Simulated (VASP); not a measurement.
# Nb (P1) in VASP: single point with PBE+D3(BJ)

Aim: the single point of Nb with PBE+D3(BJ).

All numbers are computed with VASP 6.6.1; they aren't measurements. Logs are shortened: lines on timing, memory, paths and dates and some standing lists are left out, and cuts for length are marked.

**1. The cell of the first run**

The typed cell holds 16 atoms: a = 6.708 Å, b = 6.708 Å, c = 6.708 Å, α = 90.00°, β = 90.00°, γ = 90.00°.

**2. Single point, PBE+D3(BJ)**

Input file INCAR:

```
SYSTEM = Nb
PREC = Accurate
ENCUT = 480
EDIFF = 1E-6
ISMEAR = -1
SIGMA = 0.36
LREAL = .FALSE.
LASPH = .TRUE.
NELM = 300
ALGO = All
ISIF = 2
LWAVE = .FALSE.
LCHARG = .TRUE.
GGA = PE
IVDW = 12
LVHAR = .TRUE.
NBANDS = 118
GGA_COMPAT = .FALSE.
ISEARCH = 1
KPAR = 2
```

Input file KPOINTS:

```
Automatic mesh
0
G
  2 2 2
  0 0 0
```

Input file POSCAR:

```
Nb
1.0
    6.7082160000      0.0000000000      0.0000000000
    0.0000000000      6.7082160000      0.0000000000
    0.0000000000      0.0000000000      6.7082160000
Nb
16
Direct
   -0.0196028273      0.0372230113      0.0133269412
    0.4946024398      0.0023553207     -0.0254165936
    0.0293073449      0.5079293809      0.0144896944
   -0.0155033768      0.0139977604      0.4958248214
    0.2462353627      0.2292561838      0.2500217644
    0.4934247794      0.4974795087      0.0287408754
    0.4838395186     -0.0205270671      0.4963316625
    0.7078633127      0.2331916563      0.2701314329
   -0.0090336984      0.4954670512      0.4867762159
    0.2453707513      0.7361718824      0.2610530132
    0.2501857424      0.2709960443      0.7331457425
    0.5060212730      0.4810817064      0.5138027756
    0.7531063400      0.7512280463      0.2654058844
    0.7210560900      0.2855900883      0.7747961604
    0.2480689352      0.7687438806      0.7468602681
    0.7607387717      0.7669699366      0.7474118305
```

Potentials or basis: VASP PAW PBE potentials, release 64 (Nb_sv).

Run with:

```console
$ cat potpaw_PBE.64/Nb_sv/POTCAR > POTCAR
$ mpirun -np 4 vasp_std > vasp.out
```

OUTCAR:

```text
SYSTEM = Nb
   PREC = Accurate
   ENCUT = 480
   EDIFF = 1E-6
   ISMEAR = -1
   LREAL = .FALSE.
   LASPH = .TRUE.
   NELM = 300
   ISIF = 2
   GGA = PE
   IVDW = 12
 IVDW          = 12

 ion  position               nearest neighbor table
   1  0.980  0.037  0.013-   5 2.71   8 2.84  14 2.89  16 2.94  13 2.98  11 3.04
   2  0.495  0.002  0.975-  15 2.74  14 2.78  16 2.83   8 2.89   5 2.92  11 2.93
   3  0.029  0.508  0.014-  10 2.68   5 2.85  11 2.88  15 2.90  13 2.99  14 3.01
   4  0.984  0.014  0.496-  16 2.80   5 2.81   8 2.81  13 2.81  15 2.94  11 2.95  10 3.00
   5  0.246  0.229  0.250-   1 2.71   4 2.81   7 2.84   3 2.85   6 2.86   2 2.92   9 2.94  12 3.00

   6  0.493  0.497  0.029-  14 2.69  10 2.79   8 2.80   5 2.86  13 2.91  11 2.98
   7  0.484  0.979  0.496-  15 2.71   8 2.73  10 2.78  13 2.83   5 2.84  16 2.88  11 2.97
   8  0.708  0.233  0.270-  12 2.70   7 2.73   6 2.80   4 2.81   1 2.84   2 2.89   9 2.97
   9  0.991  0.495  0.487-  13 2.77  10 2.80  11 2.83   5 2.94  16 2.96   8 2.97  14 3.00
  10  0.245  0.736  0.261-   3 2.68   7 2.78   6 2.79   9 2.80  12 2.98   4 3.00
  11  0.250  0.271  0.733-  12 2.66   9 2.83   3 2.88   2 2.93   4 2.95   7 2.97   6 2.98   1 3.04

  12  0.506  0.481  0.514-  14 2.62  11 2.66   8 2.70  13 2.97  10 2.98   5 3.00  16 3.01  15 3.03

  13  0.753  0.751  0.265-   9 2.77   4 2.81   7 2.83   6 2.91  12 2.97   1 2.98   3 2.99
  14  0.721  0.286  0.775-  12 2.62   6 2.69   2 2.78   1 2.89   9 3.00   3 3.01
  15  0.248  0.769  0.747-   7 2.71   2 2.74   3 2.90   4 2.94  12 3.03
  16  0.761  0.767  0.747-   4 2.80   2 2.83   7 2.88   1 2.94   9 2.96  12 3.01

  LATTYP: Found a simple cubic cell.
 ALAT       =     6.7082160000

  Lattice vectors:

 A1 = (   6.7082160000,   0.0000000000,   0.0000000000)
 A2 = (   0.0000000000,   6.7082160000,   0.0000000000)
 A3 = (   0.0000000000,   0.0000000000,   6.7082160000)

Analysis of symmetry for initial positions (statically):
=====================================================================
 Subroutine PRICEL returns:
 Original cell was already a primitive cell.

 Routine SETGRP: Setting up the symmetry group for a
 simple cubic supercell.

 Subroutine GETGRP returns: Found  1 space group operations
 (whereof  1 operations were pure point group operations)
 out of a pool of 48 trial point group operations.

The static configuration has the point symmetry C_1 .

Analysis of symmetry for dynamics (positions and initial velocities):
=====================================================================
 Subroutine PRICEL returns:
 Original cell was already a primitive cell.

 Routine SETGRP: Setting up the symmetry group for a
 simple cubic supercell.

 Subroutine GETGRP returns: Found  1 space group operations
 (whereof  1 operations were pure point group operations)
 out of a pool of 48 trial point group operations.

The dynamic configuration has the point symmetry C_1 .

 Subroutine INISYM returns: Found  1 space group operations
 (whereof  1 operations are pure point group operations),
 and found     1 'primitive' translations

----------------------------------------------------------------------------------------

                                     Primitive cell

  volume of cell :     301.8708

  direct lattice vectors                    reciprocal lattice vectors
     6.708216000  0.000000000  0.000000000     0.149070930  0.000000000  0.000000000
     0.000000000  6.708216000  0.000000000     0.000000000  0.149070930  0.000000000
     0.000000000  0.000000000  6.708216000     0.000000000  0.000000000  0.149070930

  length of vectors
     6.708216000  6.708216000  6.708216000     0.149070930  0.149070930  0.149070930

  position of ions in fractional coordinates (direct lattice)
     0.980397173  0.037223011  0.013326941
     0.494602440  0.002355321  0.974583406
     0.029307345  0.507929381  0.014489694
     0.984496623  0.013997760  0.495824821
     0.246235363  0.229256184  0.250021764
     0.493424779  0.497479509  0.028740875
[... 8 lines left out ...]
     0.248068935  0.768743881  0.746860268
     0.760738772  0.766969937  0.747411830

  ion indices of the primitive-cell ions
   primitive index   ion index
                 1           1
                 2           2
                 3           3
                 4           4
                 5           5
                 6           6
[... 8 lines left out ...]
                15          15
                16          16

----------------------------------------------------------------------------------------

 KPOINTS: Automatic mesh

Automatic generation of k-mesh.
 Grid dimensions read from file:
 generate k-points for:    2    2    2

 Generating k-lattice:

  Cartesian coordinates                     Fractional coordinates (reciprocal lattice)
     0.074535465  0.000000000  0.000000000     0.500000000  0.000000000  0.000000000
     0.000000000  0.074535465  0.000000000     0.000000000  0.500000000  0.000000000
     0.000000000  0.000000000  0.074535465     0.000000000  0.000000000  0.500000000

  Length of vectors
     0.074535465  0.074535465  0.074535465

  Shift w.r.t. Gamma in fractional coordinates (k-lattice)
     0.000000000  0.000000000  0.000000000

 Subroutine IBZKPT returns following result:
 ===========================================

 Found      8 irreducible k-points:

 Following reciprocal coordinates:
            Coordinates               Weight
  0.000000  0.000000  0.000000      1.000000
  0.500000  0.000000  0.000000      1.000000
  0.000000  0.500000  0.000000      1.000000
  0.000000  0.000000  0.500000      1.000000
  0.500000  0.500000  0.000000      1.000000
  0.000000  0.500000  0.500000      1.000000
  0.500000  0.000000  0.500000      1.000000
  0.500000  0.500000  0.500000      1.000000
   k-points           NKPTS =      8   k-points in BZ     NKDIM =      8   number of bands    NBANDS=    118
   number of dos      NEDOS =    301   number of ions     NIONS =     16
   total plane-waves  NPLWV = 110592
   dimension x,y,z NGX =    48 NGY =   48 NGZ =   48
   dimension x,y,z NGXF=    96 NGYF=   96 NGZF=   96
   ions per type =              16
   NGX,Y,Z   is equivalent  to a cutoff of  11.90, 11.90, 11.90 a.u.
   NGXF,Y,Z  is equivalent  to a cutoff of  23.79, 23.79, 23.79 a.u.
 SYSTEM =  Nb
   PREC   = accura    normal or accurate (medium, high low for compatibility)
   ISTART =      0    job   : 0-new  1-cont  2-samecut
   ICHARG =      2    charge: 1-file 2-atom 10-const
   ISPIN  =      1    spin polarized calculation?
   LNONCOLLINEAR =      F non collinear calculations
   LSORBIT =      F    spin-orbit coupling
   LASPH  =      T    aspherical Exc in radial PAW
   ENCUT  =  480.0 eV  35.28 Ry    5.94 a.u.  11.98 11.98 11.98*2*pi/ulx,y,z
   NELM   =    300;   NELMIN=  2; NELMDL= -5     # of ELM steps
   EDIFF  = 0.1E-05   stopping-criterion for ELM
   LREAL  =      F    real-space projection
   EDIFFG = 0.1E-04   stopping-criterion for IOM
   NSW    =      0    number of steps for IOM
   IBRION =     -1    ionic relax: 0-MD 1-quasi-New 2-CG
   NFREE  =      0    steps in history (QN), initial steepest desc. (CG)
   ISIF   =      2    stress and relaxation
   ISYM   =      2    0-nonsym 1-usesym 2-fastsym
   POTIM  = 0.5000    time-step for ionic-motion
   TEBEG  =    0.0;   TEEND  =   0.0 temperature during run
   PSTRESS=    0.0 pullay stress
   NELECT =     208.0000    total number of electrons
   NUPDOWN=      -1.0000    fix difference up-down
   EMIN   =  10.00;   EMAX   =-10.00  energy-range for DOS
   EFERMI =   0.00;   METHOD = LEGACY
   ISMEAR =    -1;   SIGMA  =   0.36  broadening in eV -4-tet -1-fermi 0-gaus
   EFERMI_NEDOS =   21; number of points for ismear=-14 and -15
   IALGO  =     58    algorithm
   IMIX   =      4    mixing-type and parameters
     AMIX     =   0.40;   BMIX     =  1.00
     AMIX_MAG =   1.60;   BMIX_MAG =  1.00
  volume/ion in A,a.u.               =      18.87       127.32
  Fermi-wavevector in a.u.,A,eV,Ry     =   1.445958  2.732464 28.446973  2.090794
  Thomas-Fermi vector in A             =   2.564081
   LORBIT       =      0    0 simple, 1 ext, 2 COOP (PROOUT), +10 PAW based schemes
   GGA     = PE    functional components
   LHFCALC =     F    Hartree Fock is set to
   AEXX    =    0.0000 exact exchange contribution
   IVDW    =    12    specifies the selected vdW correction
   LEPSILON=     F    determine dielectric tensor
   LRPA    =     F    only Hartree local field effects (RPA)
 non-spin polarized calculation
  energy-cutoff  :      480.00
  volume of cell :      301.87
 maximum number of plane-waves:      7248
 NGX is ok and might be reduce to    48

 number of electron     207.9999998 magnetization

 Free energy of the ion-electron system (eV)
  ---------------------------------------------------
  ext. energy  EPLUGINS =         0.00000000
  ---------------------------------------------------
  free energy    TOTEN  =      -166.16812565 eV

  energy without entropy =     -158.71251062  energy(sigma->0) =     -162.44031813

 E-fermi :  10.7249     XC(G=0): -12.2425

 val. band max:       10.6961484622   @ k =   0.0000   0.0000   0.0000
 cond. band min:      10.7283576945   @ k =   0.0000   0.0000   0.5000
 fundamental gap:      0.0322092323
 Fermi energy:        10.7249157564

 k-point     1 :       0.0000    0.0000    0.0000
  band No.  band energies     occupation
      1     -43.9120      2.00000
      2     -43.7942      2.00000
      3     -43.7880      2.00000
      4     -43.7617      2.00000
      5     -43.7504      2.00000
      6     -43.7312      2.00000
[... 108 lines left out ...]
    115      12.5843      0.01136
    116      12.6711      0.00894

 k-point     2 :       0.5000    0.0000    0.0000
  band No.  band energies     occupation
      1     -43.8692      2.00000
      2     -43.8472      2.00000
      3     -43.7871      2.00000
      4     -43.7644      2.00000
      5     -43.7521      2.00000
      6     -43.7387      2.00000
[... 108 lines left out ...]
    115      12.3680      0.02061
    116      12.4944      0.01456

 k-point     3 :       0.0000    0.5000    0.0000
  band No.  band energies     occupation
      1     -43.8688      2.00000
      2     -43.8535      2.00000
      3     -43.7773      2.00000
      4     -43.7749      2.00000
      5     -43.7405      2.00000
      6     -43.7356      2.00000
[... 108 lines left out ...]
    115      12.3088      0.02426
    116      12.3938      0.01921

 k-point     4 :       0.0000    0.0000    0.5000
  band No.  band energies     occupation
      1     -43.8682      2.00000
      2     -43.8482      2.00000
      3     -43.7887      2.00000
      4     -43.7682      2.00000
      5     -43.7499      2.00000
      6     -43.7335      2.00000
[... 108 lines left out ...]
    115      12.4770      0.01527
    116      12.5513      0.01244

 k-point     5 :       0.5000    0.5000    0.0000
  band No.  band energies     occupation
      1     -43.8448      2.00000
      2     -43.8289      2.00000
      3     -43.8109      2.00000
      4     -43.7901      2.00000
      5     -43.7566      2.00000
      6     -43.7332      2.00000
[... 108 lines left out ...]
    115      12.2408      0.02923
    116      12.3473      0.02183

 k-point     6 :       0.0000    0.5000    0.5000
  band No.  band energies     occupation
      1     -43.8441      2.00000
      2     -43.8281      2.00000
      3     -43.8169      2.00000
      4     -43.7802      2.00000
      5     -43.7662      2.00000
      6     -43.7288      2.00000
[... 108 lines left out ...]
    115      12.2278      0.03029
    116      12.2828      0.02605

 k-point     7 :       0.5000    0.0000    0.5000
  band No.  band energies     occupation
      1     -43.8435      2.00000
      2     -43.8283      2.00000
      3     -43.8111      2.00000
      4     -43.7854      2.00000
      5     -43.7589      2.00000
      6     -43.7318      2.00000
[... 108 lines left out ...]
    115      12.0777      0.04559
    116      12.2958      0.02514

 k-point     8 :       0.5000    0.5000    0.5000
  band No.  band energies     occupation
      1     -43.8297      2.00000
      2     -43.8126      2.00000
      3     -43.8099      2.00000
      4     -43.7925      2.00000
      5     -43.7617      2.00000
      6     -43.7406      2.00000
[... 108 lines left out ...]
    115      13.0621      0.00302
    116      13.1026      0.00270
 [bands above 116 left out]

------------------------ aborting loop because EDIFF is reached ----------------------------------------

 Edisp (eV)  -11.21997

 E8    (eV) :    -5.4453

  FORCE on cell =-STRESS in cart. coord.  units (eV):
  Direction    XX          YY          ZZ          XY          YZ          ZX
  --------------------------------------------------------------------------------------
  -------------------------------------------------------------------------------------
  Total     -14.64964   -17.15422   -15.40319     0.53662    -0.63110    -0.14994
  in kB     -77.75284   -91.04589   -81.75232     2.84809    -3.34957    -0.79582
  external pressure =      -83.52 kB  Pullay stress =        0.00 kB

 VOLUME and BASIS-vectors are now :
 -----------------------------------------------------------------------------
  energy-cutoff  :      480.00
  volume of cell :      301.87
      direct lattice vectors                 reciprocal lattice vectors
     6.708216000  0.000000000  0.000000000     0.149070930  0.000000000  0.000000000
     0.000000000  6.708216000  0.000000000     0.000000000  0.149070930  0.000000000
     0.000000000  0.000000000  6.708216000     0.000000000  0.000000000  0.149070930

 POSITION                                       TOTAL-FORCE (eV/Angst)
 -----------------------------------------------------------------------------------
      6.57672      0.24970      0.08940         0.431956     -1.325582     -0.848043
      3.31790      0.01580      6.53772        -0.302974     -0.299965      1.376677
      0.19660      3.40730      0.09720        -1.556033      0.231306     -0.445252
      6.60422      0.09390      3.32610         0.179185     -0.495374      0.545483
      1.65180      1.53790      1.67720        -0.308895      0.703199      0.089719
      3.31000      3.33720      0.19280         0.146584      0.790996     -1.011848
[... 8 lines left out ...]
      1.66410      5.15690      5.01010        -0.376066     -0.722860      0.179987
      5.10320      5.14500      5.01380        -0.281905     -0.392252      0.660864
 -----------------------------------------------------------------------------------
    total drift:                                0.000228     -0.000134      0.000155

  FREE ENERGIE OF THE ION-ELECTRON SYSTEM (eV)
  ---------------------------------------------------
  free  energy   TOTEN  =      -177.3880962448 eV

  energy  without entropy=     -169.9323951765  energy(sigma->0) =     -173.66024571
```

Wall time 18 min (4 MPI ranks of Intel Xeon Platinum 8259CL at 2.50GHz (Skylake/Cascade Lake), shared host); peak memory 0.41 GiB.

What came out:

```
Free energy                : -177.3881 eV
Pressure                   : -8.4 GPa
Largest force              : 2.130 eV/Å
Band gap on the k mesh     : zero (bands 104 and 105 overlap by 1.45 eV)
Dispersion energy per atom : -0.701 eV
```

Forces on the atoms (eV/Å):
```
Nb   0.432 -1.326 -0.848
Nb  -0.303 -0.300  1.377
Nb  -1.556  0.231 -0.445
Nb   0.179 -0.495  0.545
Nb  -0.309  0.703  0.090
Nb   0.147  0.791 -1.012
Nb   0.243  0.647  0.553
Nb   1.728  0.636 -0.851
Nb   0.203  0.400  1.167
Nb   0.132  0.636 -0.551
Nb  -0.721 -0.854  1.042
Nb  -0.838  1.556 -0.473
Nb  -0.256 -0.245 -0.763
Nb   1.576 -1.266 -0.671
Nb  -0.376 -0.723  0.180
Nb  -0.282 -0.392  0.661
```

Stress tensor (GPa, compression positive):
```
-7.78  0.28 -0.08
 0.28 -9.10 -0.33
-0.08 -0.33 -8.18
```

Levels at points of the mesh, in eV from the Fermi level:
| k point | band 100 | band 101 | band 102 | band 103 | band 104 | band 105 | band 106 | band 107 | band 108 | band 109 |
| --- | --- | --- | --- | --- | --- | --- | --- | --- | --- | --- |
| (0.00, 0.00, 0.00) | 0.10 | 0.35 | 0.41 | 0.49 | 0.54 | 0.59 | 0.65 | 0.68 | 0.78 | 0.86 |
| (0.50, 0.00, 0.00) | -0.31 | -0.28 | -0.14 | 0.07 | 0.10 | 0.18 | 0.26 | 0.38 | 0.46 | 0.51 |
| (0.00, 0.50, 0.00) | -0.33 | -0.24 | -0.17 | 0.06 | 0.12 | 0.27 | 0.32 | 0.40 | 0.44 | 0.47 |
| (0.00, 0.00, 0.50) | -0.28 | -0.18 | -0.06 | 0.00 | 0.05 | 0.09 | 0.16 | 0.34 | 0.39 | 0.48 |
| (0.50, 0.50, 0.00) | -0.61 | -0.55 | -0.50 | -0.45 | -0.43 | -0.36 | -0.14 | -0.10 | 0.02 | 0.39 |
| (0.00, 0.50, 0.50) | -0.59 | -0.54 | -0.48 | -0.40 | -0.36 | -0.29 | -0.15 | -0.06 | 0.02 | 0.52 |
| (0.50, 0.00, 0.50) | -0.55 | -0.49 | -0.41 | -0.38 | -0.30 | -0.27 | -0.06 | 0.03 | 0.06 | 0.45 |
| (0.50, 0.50, 0.50) | -1.09 | -1.05 | -1.02 | -0.99 | -0.96 | -0.90 | -0.87 | -0.84 | -0.75 | -0.69 |

Caveat: the k points lie up to 0.47 Å⁻¹ apart, too coarse for converged energies and pressures of a metal; so wide a smearing shifts energies and pressures; forces of over 1 eV/Å act on the atoms, so gaps and moduli don't describe the material at rest.

The gap in the log of VASP goes by the Fermi energy; the results here count the filled bands.